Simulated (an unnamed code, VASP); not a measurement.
Te6Mo3H: VASP beside the unnamed code

Contents of INCAR:

```
ALGO = Normal ; EDIFF = 1E-6
ENCUT = 400 ; GGA = PS
GGA_COMPAT = False ; ISIF = 2
ISMEAR = 0 ; IVDW = 12
LASPH = True ; LCHARG = True
LELF = True ; LREAL = False
LVHAR = True ; LWAVE = False
NBANDS = 50 ; NELM = 120
PREC = Accurate ; SIGMA = 0.05
```

KPOINTS

```
k-points
0
Gamma
  9 9 2
```

The input POSCAR:

```
Te6Mo3H
1.0
    3.4334342720      0.0000000000      0.0000000000
   -1.7167171360      2.9734413017      0.0000000000
    0.0000000000      0.0000000000     20.7704294686
Te Mo H
6 3 1
Direct
    0.0000000000      0.0000000000      0.9125759363
    0.3333333333      0.6666666667      0.5917818730
    0.3333333333      0.6666666667      0.2333053354
    0.3333333333      0.6666666667      0.7666946646
    0.3333333333      0.6666666667      0.4082181270
    0.0000000000      0.0000000000      0.0874240637
    0.0000000000      0.0000000000      0.6791511892
    0.0000000000      0.0000000000      0.3208488108
    0.3333333333      0.6666666667      0.0000000000
   -0.4689764967     -0.3594882483      0.9190103014
```

Input for the unnamed code:

```yaml
crystal:
  lattice:
    - [3.433434272, 0.0, 0.0]
    - [-1.716717136, 2.9734413017, 0.0]
    - [0.0, 0.0, 20.7704294686]
  atoms:
    - { symbol: Te, position: [0.0, 0.0, 0.9125759363] }
    - { symbol: Te, position: [0.3333333333, 0.6666666667, 0.591781873] }
    - { symbol: Te, position: [0.3333333333, 0.6666666667, 0.2333053354] }
    - { symbol: Te, position: [0.3333333333, 0.6666666667, 0.7666946646] }
    - { symbol: Te, position: [0.3333333333, 0.6666666667, 0.408218127] }
    - { symbol: Te, position: [0.0, 0.0, 0.0874240637] }
    - { symbol: Mo, position: [0.0, 0.0, 0.6791511892] }
    - { symbol: Mo, position: [0.0, 0.0, 0.3208488108] }
    - { symbol: Mo, position: [0.3333333333, 0.6666666667, 0.0] }
    - { symbol: H, position: [-0.4689764967, -0.3594882483, 0.9190103014] }
basis:
  ecutwfc: 420
kpoints:
  mp_grid: { grid: [9, 9, 2] }
hamiltonian:
  xc: pbesol
  pseudopotentials: { kind: paw, paw: { folder: soft_1 } }
  dispersion: d3bj
scf:
  occupations: { method: gaussian, width: 0.05 }
output:
  forces: true
  stress: true
  eigenvalues: true
```

Alike in both runs: task single point; functional PBEsol; dispersion D3(BJ); k mesh 9 × 9 × 2; occupations gaussian, width 0.05 eV; no spin polarisation.

```csv
,VASP,unnamed code
version,VASP 6.6.1,unnamed code
potentials or method,"VASP PAW PBE potentials, release 64 (Te, Mo_sv, H)","scalar-relativistic, plane waves, PAW"
plane-wave cutoff (eV),400,420
valence electrons in the cell,79,139
```

```csv
,VASP,unnamed code,unnamed code less VASP
gap on the k mesh at the Fermi level (eV),none,none,-
pressure (GPa),5.1,5.0,-0.02
"traceless stress, the component that is largest in VASP (GPa)",4.90,4.75,-0.143
rms of the force components (eV/Å),1.727,1.660,-0.0664
```

VASP's potentials were made for PBE, not for PBEsol, and the unnamed code warns of the same on its side. Atom by atom the forces differ by 0.068 eV/Å (rms over components). A gap of «none» marks a metal or a gap that the smearing closes. VASP's potentials hold 79 valence electrons a cell and the unnamed code's 139, so a difference there can come from the potentials and not from the codes.

Neither program's run includes spin-orbit coupling.

Cost of the runs:

- unnamed code: 14 s of wall time on 4 threads of an AMD EPYC 9R45 (Zen 5), started by `dft run input.yaml --threads 4 --pin off --max-ram 8192MiB --backend cpu --events-out ev --progress --plain --runs-dir out`.

Each time is that of a single run on a shared host, so it is rough. A run may also have computed things that aren't shown. The unnamed code was a development build. These times show the scale of the cost.
